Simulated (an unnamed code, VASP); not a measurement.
## SnP5 in VASP and in the unnamed code

INCAR

```
  ALGO = Normal
  EDIFF = 1E-7
  EDIFFG = -0.01
  ENCUT = 500
  GGA = PE
  GGA_COMPAT = F
  IBRION = 2
  ISIF = 3
  ISMEAR = 0
  LASPH = T
  LCHARG = F
  LREAL = F
  LWAVE = F
  NELM = 120
  NELMIN = 4
  NSW = 100
  PREC = Accurate
  SIGMA = 0.1
```

Contents of KPOINTS:

```
k-points
0
Gamma
  8 8 8
```

POSCAR

```
SnP5
1.0
    0.0000000000      3.7901521725      3.7901521725
    3.7901521725      0.0000000000      3.7901521725
    3.7901521725      3.7901521725      0.0000000000
Sn P
1 5
Direct
    0.0000000000      0.0000000000      0.0000000000
    0.8276255723      0.3907914759      0.3907914759
    0.7500000000      0.7500000000      0.7500000000
    0.3907914759      0.3907914759      0.8276255723
    0.3907914759      0.8276255723      0.3907914759
    0.3907914759      0.3907914759      0.3907914759
```

Input for the unnamed code:

```yaml
crystal:
  lattice:
    - [0.0, 3.7901521725, 3.7901521725]
    - [3.7901521725, 0.0, 3.7901521725]
    - [3.7901521725, 3.7901521725, 0.0]
  atoms:
    - { symbol: Sn, position: [0.0, 0.0, 0.0] }
    - { symbol: P, position: [0.8276255723, 0.3907914759, 0.3907914759] }
    - { symbol: P, position: [0.75, 0.75, 0.75] }
    - { symbol: P, position: [0.3907914759, 0.3907914759, 0.8276255723] }
    - { symbol: P, position: [0.3907914759, 0.8276255723, 0.3907914759] }
    - { symbol: P, position: [0.3907914759, 0.3907914759, 0.3907914759] }
basis:
  ecutwfc: 420
kpoints:
  mp_grid: { grid: [8, 8, 8] }
hamiltonian:
  xc: pbe
scf:
  occupations: { method: gaussian, width: 0.1 }
output:
  forces: true
  stress: true
  eigenvalues: true
relax:
  adjacent_minimum: "off"
  f_tol: 0.01
  max_steps: 80
  cell: { stress_tol: 0.05 }
```

Change from the starting cell: species swapped into the Be5Au type (F-43m, No. 216).

Alike in both runs: task relaxation of cell and atoms; functional PBE; k mesh 8 × 8 × 8; occupations gaussian, width 0.1 eV; no spin polarisation.

```csv
,VASP,unnamed code
version,VASP 6.6.1,unnamed code
potentials or method,"VASP PAW PBE potentials, release 64 (Sn_d, P)","scalar-relativistic, plane waves, PAW"
plane-wave cutoff (eV),500,420
valence electrons in the cell,39,39
```

```tsv
	VASP	unnamed code	unnamed code less VASP
gap on the k mesh at the Fermi level, each at its own relaxed structure (eV)	none	none	-
relaxed volume (Å³/atom)	19.86	19.79	-0.078
relaxed length of the cell vector where the two differ most in proportion (Å)	5.524	5.517	-0.0073
```

A gap of «none» marks a metal or a gap that the smearing closes.

Cost of the runs:

|  | VASP | unnamed code |
| --- | --- | --- |
| wall time | not given | 143 s |
| run on | 1 core | 1 thread |
| processor | virtual AMD Turin | Intel Xeon at 2.5 GHz (Skylake/Cascade Lake) |
| launch command | `mpirun -np 1 vasp_std > vasp.out` | `dft run input.yaml --threads 1 --pin off --max-ram 2560MiB --backend cpu --events-out ev --progress --plain --runs-dir out` |

Each run was timed once on a host shared with other jobs, which can slow it. The unnamed code's time covers its whole relaxation, of 9 steps. The unnamed code was a development build. These times show the scale of the cost.
